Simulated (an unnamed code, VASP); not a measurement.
# Two plane-wave programs on Zr3TiB4

```
CELL_PARAMETERS angstrom
3.12442 0.00000 0.00000
-1.56221 2.70583 0.00000
0.00000 0.00000 12.25597
ATOMIC_POSITIONS crystal
Zr 0.00000 0.00000 0.72739
Zr 0.00000 0.00000 0.27261
Zr 0.33333 0.66667 0.50000
Ti 0.00000 0.00000 0.00000
B 0.33333 0.66667 0.87027
B 0.66667 0.33333 0.86999
B 0.33333 0.66667 0.12973
B 0.66667 0.33333 0.13001
```

Alike in both runs: functional PBE; k mesh 12 × 12 × 4; occupations gaussian, width 0.1 eV; no spin polarisation.

The unnamed code relaxed the structure, and its values are those at the end. VASP's run is a single point on that final structure, the one shown.

|  | VASP | unnamed code |
| --- | --- | --- |
| version | VASP 6.6.1 | unnamed code |
| potentials or method | VASP PAW PBE potentials, release 64 (Zr_sv, Ti_sv, B) | scalar-relativistic, plane waves, PAW |
| plane-wave cutoff (eV) | 520 | 420 |
| valence electrons in the cell | 60 | 60 |

The unnamed code gave:

| Item | Value |
| --- | --- |
| gap on the k mesh at the Fermi level (eV) | none |
| pressure (GPa) | 0.0 |
| rms of the force components (eV/Å) | 0.000 |

Task: What did VASP give for the same quantities?

Result: gap on the k mesh at the Fermi level (eV): none; pressure (GPa): 0.1; rms of the force components (eV/Å): 0.003.

A gap of «none» marks a metal or a gap that the smearing closes.

How long it took:

- unnamed code: 77 s of wall time on 1 thread of an Intel Xeon Platinum 8488C (Sapphire Rapids), started by `dft run input.yaml --threads 1 --pin off --max-ram 2560MiB --backend cpu --events-out ev --progress --plain --runs-dir out`.

Each run was timed once on a shared host, so it is rough. The unnamed code's time covers its whole relaxation, of 5 steps. The unnamed code was a development build. These times show the scale of the cost.
